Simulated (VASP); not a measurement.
# NaCd (P4/mmm) in VASP: single point with PBE

Aim: the single point of NaCd with PBE.

Everything below comes from runs of VASP 6.6.1. Logs are shortened: lines on timing, memory, paths and dates and some standing lists are left out, and cuts for length are marked.

### Step 1. The cell of the first run

It takes space group P4/mmm (No. 123, tetragonal). Conventional cell: a = 3.183 Å, b = 3.183 Å, c = 4.217 Å, α = 90.00°, β = 90.00°, γ = 90.00°. Na (site symmetry 4/mmm) has 8 Cd at 3.08 Å and 6 Na at 3.18 to 4.22 Å within 4.3 Å. Within 4.3 Å of Cd (site symmetry 4/mmm) lie 8 Na at 3.08 Å and 6 Cd at 3.18 to 4.22 Å.

### Step 2. Single point, PBE

POSCAR reads:

```
NaCd
1.0
    3.1827760000      0.0000000000      0.0000000000
    0.0000000000      3.1827760000      0.0000000000
    0.0000000000      0.0000000000      4.2174060000
Na Cd
1 1
Direct
    0.0000000000      0.0000000000      0.0000000000
    0.5000000000      0.5000000000      0.5000000000
```

INCAR.step1 reads:

```
SYSTEM = NaCd
PREC = Accurate
ENCUT = 400
EDIFF = 1E-6
ISMEAR = -1
SIGMA = 0.1
LREAL = .False.
LASPH = .True.
NELM = 120
ALGO = Normal
ISIF = 2
LWAVE = .False.
LCHARG = .True.
GGA = PE
NBANDS = 16
GGA_COMPAT = .False.
NEDOS = 2001
LORBIT = 11
```

KPOINTS.step1 reads:

```
regular mesh
0
Gamma
  11 11 8
  0 0 0
```

INCAR.step2 reads:

```
SYSTEM = NaCd
PREC = Accurate
ENCUT = 400
EDIFF = 1E-6
ISMEAR = -5
SIGMA = 0.1
LREAL = .False.
LASPH = .True.
NELM = 120
ALGO = Normal
ISIF = 2
LWAVE = .False.
LCHARG = .False.
GGA = PE
LORBIT = 10
NEDOS = 1001
ICHARG = 11
GGA_COMPAT = .False.
```

KPOINTS.step2 reads:

```
regular mesh
0
Gamma
  17 17 12
  0 0 0
```

Potentials or basis: VASP PAW PBE potentials, release 64 (Na_pv, Cd).

Launch:

```bash
> cat potpaw_PBE.64/Na_pv/POTCAR potpaw_PBE.64/Cd/POTCAR > POTCAR
> cp INCAR.step1 INCAR
> cp KPOINTS.step1 KPOINTS
> mpirun -np 1 vasp_std > vasp.out
> cp INCAR.step2 INCAR
> cp KPOINTS.step2 KPOINTS
> mpirun -np 1 vasp_std > vasp.out
```

OUTCAR:

```text
SYSTEM = NaCd
   PREC = Accurate
   ENCUT = 400
   EDIFF = 1E-6
   ISMEAR = -5
   LREAL = .False.
   LASPH = .True.
   NELM = 120
   ISIF = 2
   GGA = PE
   LORBIT = 10
   ICHARG = 11

 ion  position               nearest neighbor table
   1  0.000  0.000  0.000-   2 3.08   2 3.08   2 3.08   2 3.08   2 3.08   2 3.08   2 3.08   2 3.08

   2  0.500  0.500  0.500-   1 3.08   1 3.08   1 3.08   1 3.08   1 3.08   1 3.08   1 3.08   1 3.08

  LATTYP: Found a simple tetragonal cell.
 ALAT       =     3.1827760000
 C/A-ratio  =     1.3250715727

  Lattice vectors:

 A1 = (   3.1827760000,   0.0000000000,   0.0000000000)
 A2 = (   0.0000000000,   3.1827760000,   0.0000000000)
 A3 = (   0.0000000000,   0.0000000000,   4.2174060000)

Analysis of symmetry for initial positions (statically):
=====================================================================
 Subroutine PRICEL returns:
 Original cell was already a primitive cell.

 Routine SETGRP: Setting up the symmetry group for a
 simple tetragonal supercell.

 Subroutine GETGRP returns: Found 16 space group operations
 (whereof 16 operations were pure point group operations)
 out of a pool of 16 trial point group operations.

The static configuration has the point symmetry D_4h.

Analysis of symmetry for dynamics (positions and initial velocities):
=====================================================================
 Subroutine PRICEL returns:
 Original cell was already a primitive cell.

 Routine SETGRP: Setting up the symmetry group for a
 simple tetragonal supercell.

 Subroutine GETGRP returns: Found 16 space group operations
 (whereof 16 operations were pure point group operations)
 out of a pool of 16 trial point group operations.

The dynamic configuration has the point symmetry D_4h.

 Subroutine INISYM returns: Found 16 space group operations
 (whereof 16 operations are pure point group operations),
 and found     1 'primitive' translations

----------------------------------------------------------------------------------------

                                     Primitive cell

  volume of cell :      42.7226

  direct lattice vectors                    reciprocal lattice vectors
     3.182776000  0.000000000  0.000000000     0.314191134  0.000000000  0.000000000
     0.000000000  3.182776000  0.000000000     0.000000000  0.314191134  0.000000000
     0.000000000  0.000000000  4.217406000     0.000000000  0.000000000  0.237112576

  length of vectors
     3.182776000  3.182776000  4.217406000     0.314191134  0.314191134  0.237112576

  position of ions in fractional coordinates (direct lattice)
     0.000000000  0.000000000  0.000000000
     0.500000000  0.500000000  0.500000000

  ion indices of the primitive-cell ions
   primitive index   ion index
                 1           1
                 2           2

----------------------------------------------------------------------------------------

 KPOINTS: regular mesh

Automatic generation of k-mesh.
 Grid dimensions read from file:
 generate k-points for:   17   17   12

 Generating k-lattice:

  Cartesian coordinates                     Fractional coordinates (reciprocal lattice)
     0.018481831  0.000000000  0.000000000     0.058823529  0.000000000  0.000000000
     0.000000000  0.018481831  0.000000000     0.000000000  0.058823529  0.000000000
     0.000000000  0.000000000  0.019759381     0.000000000  0.000000000  0.083333333

  Length of vectors
     0.018481831  0.018481831  0.019759381

  Shift w.r.t. Gamma in fractional coordinates (k-lattice)
     0.000000000  0.000000000  0.000000000

 TETIRR: Found   5190 inequivalent tetrahedra from    20808

 Subroutine IBZKPT returns following result:
 ===========================================

 Found    315 irreducible k-points:

 Following reciprocal coordinates:
            Coordinates               Weight
  0.000000  0.000000  0.000000      1.000000
  0.058824  0.000000  0.000000      4.000000
  0.117647  0.000000  0.000000      4.000000
  0.176471  0.000000  0.000000      4.000000
  0.235294  0.000000  0.000000      4.000000
  0.294118  0.000000  0.000000      4.000000
[... 16 lines left out ...]
  0.411765  0.117647  0.000000      8.000000
  0.470588  0.117647  0.000000      8.000000
 [... further k-points ...]
   k-points           NKPTS =    315   k-points in BZ     NKDIM =    315   number of bands    NBANDS=     13
   number of dos      NEDOS =   1001   number of ions     NIONS =      2
   total plane-waves  NPLWV =  16128
   dimension x,y,z NGX =    24 NGY =   24 NGZ =   28
   dimension x,y,z NGXF=    48 NGYF=   48 NGZF=   56
   ions per type =               1   1
   NGX,Y,Z   is equivalent  to a cutoff of  12.54, 12.54, 11.04 a.u.
   NGXF,Y,Z  is equivalent  to a cutoff of  25.07, 25.07, 22.07 a.u.
 SYSTEM =  NaCd
   PREC   = accura    normal or accurate (medium, high low for compatibility)
   ISTART =      0    job   : 0-new  1-cont  2-samecut
   ICHARG =     11    charge: 1-file 2-atom 10-const
   ISPIN  =      1    spin polarized calculation?
   LNONCOLLINEAR =      F non collinear calculations
   LSORBIT =      F    spin-orbit coupling
   LASPH  =      T    aspherical Exc in radial PAW
   ENCUT  =  400.0 eV  29.40 Ry    5.42 a.u.   5.19  5.19  6.88*2*pi/ulx,y,z
   NELM   =    120;   NELMIN=  2; NELMDL=  0     # of ELM steps
   EDIFF  = 0.1E-05   stopping-criterion for ELM
   LREAL  =      F    real-space projection
   EDIFFG = 0.1E-04   stopping-criterion for IOM
   NSW    =      0    number of steps for IOM
   IBRION =     -1    ionic relax: 0-MD 1-quasi-New 2-CG
   NFREE  =      0    steps in history (QN), initial steepest desc. (CG)
   ISIF   =      2    stress and relaxation
   ISYM   =      2    0-nonsym 1-usesym 2-fastsym
   POTIM  = 0.5000    time-step for ionic-motion
   TEBEG  =    0.0;   TEEND  =   0.0 temperature during run
   PSTRESS=    0.0 pullay stress
   NELECT =      19.0000    total number of electrons
   NUPDOWN=      -1.0000    fix difference up-down
   EMIN   =  10.00;   EMAX   =-10.00  energy-range for DOS
   EFERMI =   0.00;   METHOD = LEGACY
   ISMEAR =    -5;   SIGMA  =   0.10  broadening in eV -4-tet -1-fermi 0-gaus
   EFERMI_NEDOS =   21; number of points for ismear=-14 and -15
   IALGO  =     38    algorithm
   IMIX   =      4    mixing-type and parameters
     AMIX     =   0.40;   BMIX     =  1.00
     AMIX_MAG =   1.60;   BMIX_MAG =  1.00
  volume/ion in A,a.u.               =      21.36       144.15
  Fermi-wavevector in a.u.,A,eV,Ry     =   1.249607  2.361415 21.245744  1.561518
  Thomas-Fermi vector in A             =   2.383640
   LORBIT       =     10    0 simple, 1 ext, 2 COOP (PROOUT), +10 PAW based schemes
   GGA     = PE    functional components
   LHFCALC =     F    Hartree Fock is set to
   AEXX    =    0.0000 exact exchange contribution
   IVDW    =     0    specifies the selected vdW correction
   LEPSILON=     F    determine dielectric tensor
   LRPA    =     F    only Hartree local field effects (RPA)
 non-spin polarized calculation
 Fermi weights with tetrahedron method with Bloechl corrections
  energy-cutoff  :      400.00
  volume of cell :       42.72
 maximum number of plane-waves:       800
 NGX is ok and might be reduce to    24

 number of electron      19.0000018 magnetization

 Free energy of the ion-electron system (eV)
  ---------------------------------------------------
  ext. energy  EPLUGINS =         0.00000000
  ---------------------------------------------------
  free energy    TOTEN  =        -2.02961819 eV

  energy without entropy =       -2.02961819  energy(sigma->0) =       -2.02961819

 E-fermi :   2.4676     XC(G=0):  -9.6219

 val. band max:        2.5228560010   @ k =   0.4706   0.4118   0.4167
 cond. band min:       2.4283585221   @ k =   0.4706   0.0000   0.4167
 fundamental gap:     -0.0944974789
 Fermi energy:         2.4676238821

 k-point     1 :       0.0000    0.0000    0.0000
  band No.  band energies     occupation
      1     -21.8664      2.00000
      2     -21.8320      2.00000
      3     -21.8320      2.00000
      4      -6.9180      2.00000
      5      -6.7369      2.00000
      6      -6.2408      2.00000
      7      -6.2408      2.00000
      8      -6.0492      2.00000
      9      -4.5193      2.00000
     10       4.0739      0.00000
     11       6.4858      0.00000
     12      10.4140      0.00000
     13      10.4140      0.00000

 k-point     2 :       0.0588    0.0000    0.0000
  band No.  band energies     occupation
      1     -21.8661      2.00000
      2     -21.8356      2.00000
      3     -21.8319      2.00000
      4      -6.9033      2.00000
      5      -6.7258      2.00000
      6      -6.2540      2.00000
      7      -6.2398      2.00000
      8      -6.0589      2.00000
      9      -4.4657      2.00000
     10       4.1313      0.00000
     11       6.5206      0.00000
     12       9.5044      0.00000
     13      10.4732      0.00000

 k-point     3 :       0.1176    0.0000    0.0000
  band No.  band energies     occupation
      1     -21.8650      2.00000
      2     -21.8454      2.00000
      3     -21.8311      2.00000
      4      -6.8679      2.00000
      5      -6.6882      2.00000
      6      -6.2904      2.00000
      7      -6.2366      2.00000
      8      -6.0852      2.00000
      9      -4.3028      2.00000
     10       4.3006      0.00000
     11       6.6031      0.00000
     12       8.1511      0.00000
     13      10.6481      0.00000

 k-point     4 :       0.1765    0.0000    0.0000
  band No.  band energies     occupation
      1     -21.8634      2.00000
      2     -21.8604      2.00000
      3     -21.8297      2.00000
      4      -6.8298      2.00000
      5      -6.6186      2.00000
      6      -6.3450      2.00000
      7      -6.2313      2.00000
      8      -6.1244      2.00000
      9      -4.0254      2.00000
     10       4.5733      0.00000
     11       6.3521      0.00000
     12       7.1841      0.00000
     13      10.9302      0.00000

 k-point     5 :       0.2353    0.0000    0.0000
  band No.  band energies     occupation
      1     -21.8783      2.00000
      2     -21.8614      2.00000
      3     -21.8281      2.00000
      4      -6.7988      2.00000
      5      -6.5247      2.00000
      6      -6.4090      2.00000
      7      -6.2249      2.00000
      8      -6.1711      2.00000
      9      -3.6277      2.00000
     10       4.9349      0.00000
     11       5.1358      0.00000
     12       7.3054      0.00000
     13      11.3051      0.00000
[... 257 lines left out ...]
 k-point    22 :       0.3529    0.1176    0.0000
  band No.  band energies     occupation
      1     -21.9119      2.00000
      2     -21.8560      2.00000
      3     -21.8377      2.00000
      4      -6.6633      2.00000
      5      -6.5255      2.00000
      6      -6.3321      2.00000
      7      -6.3146      2.00000
      8      -6.2604      2.00000
      9      -2.2546      2.00000
     10       2.7888      0.32667
     11       6.0792      0.00000
     12       8.2558      0.00000
     13      10.0667      0.00000

 k-point    23 :       0.4118    0.1176    0.0000
  band No.  band energies     occupation
      1     -21.9242      2.00000
      2     -21.8545      2.00000
      3     -21.8366      2.00000
      4      -6.6506      2.00000
      5      -6.5674      2.00000
      6      -6.3624      2.00000
      7      -6.2557      2.00000
      8      -6.2512      2.00000
      9      -1.5150      2.00000
     10       1.6378      2.08287
     11       6.5213      0.00000
     12       8.8326      0.00000
     13      10.5719      0.00000

 k-point    24 :       0.4706    0.1176    0.0000
  band No.  band energies     occupation
      1     -21.9309      2.00000
      2     -21.8538      2.00000
      3     -21.8359      2.00000
      4      -6.6439      2.00000
      5      -6.5899      2.00000
      6      -6.3811      2.00000
      7      -6.2532      2.00000
      8      -6.2153      2.00000
      9      -0.7579      2.00000
     10       0.6739      2.00000
     11       6.8148      0.00000
     12       9.4979      0.00000
     13      10.2649      0.00000

 [... further k-points ...]

------------------------ aborting loop because EDIFF is reached ----------------------------------------

  FORCE on cell =-STRESS in cart. coord.  units (eV):
  Direction    XX          YY          ZZ          XY          YZ          ZX
  --------------------------------------------------------------------------------------
  -------------------------------------------------------------------------------------
  Total        1.5786621      1.5786621      1.8260835      0.0000000      0.0000000      0.0000000
  in kB       59.2027951     59.2027951     68.4815622      0.0000000      0.0000000      0.0000000
  external PRESSURE =      62.2957175 kB  Pullay stress =       0.0000000 kB

 VOLUME and BASIS-vectors are now :
 -----------------------------------------------------------------------------
  energy-cutoff  :      400.00
  volume of cell :       42.72
      direct lattice vectors                 reciprocal lattice vectors
     3.182776000  0.000000000  0.000000000     0.314191134  0.000000000  0.000000000
     0.000000000  3.182776000  0.000000000     0.000000000  0.314191134  0.000000000
     0.000000000  0.000000000  4.217406000     0.000000000  0.000000000  0.237112576

 POSITION                                       TOTAL-FORCE (eV/Angst)
 -----------------------------------------------------------------------------------
      0.00000      0.00000      0.00000         0.000000      0.000000      0.000000
      1.59139      1.59139      2.10870         0.000000      0.000000      0.000000
 -----------------------------------------------------------------------------------
    total drift:                                0.000000      0.000000     -0.000000

  FREE ENERGIE OF THE ION-ELECTRON SYSTEM (eV)
  ---------------------------------------------------
  free  energy   TOTEN  =        -2.0296181866 eV

  energy  without entropy=       -2.0296181866  energy(sigma->0) =       -2.02961819

 total charge

# of ion       s       p       d       tot
------------------------------------------
    1        0.108   6.003   0.000   6.111
    2        0.632   0.258   9.459  10.349
--------------------------------------------------
tot          0.741   6.261   9.459  16.461
```

It took 1.7 min on 1 thread of Intel Xeon 8481C, shared host; peak memory 0.24 GiB.

What came out:

```yaml
Valence_electrons_inside_the_program's_atomic_spheres: Na 6.11; Cd 10.35
```
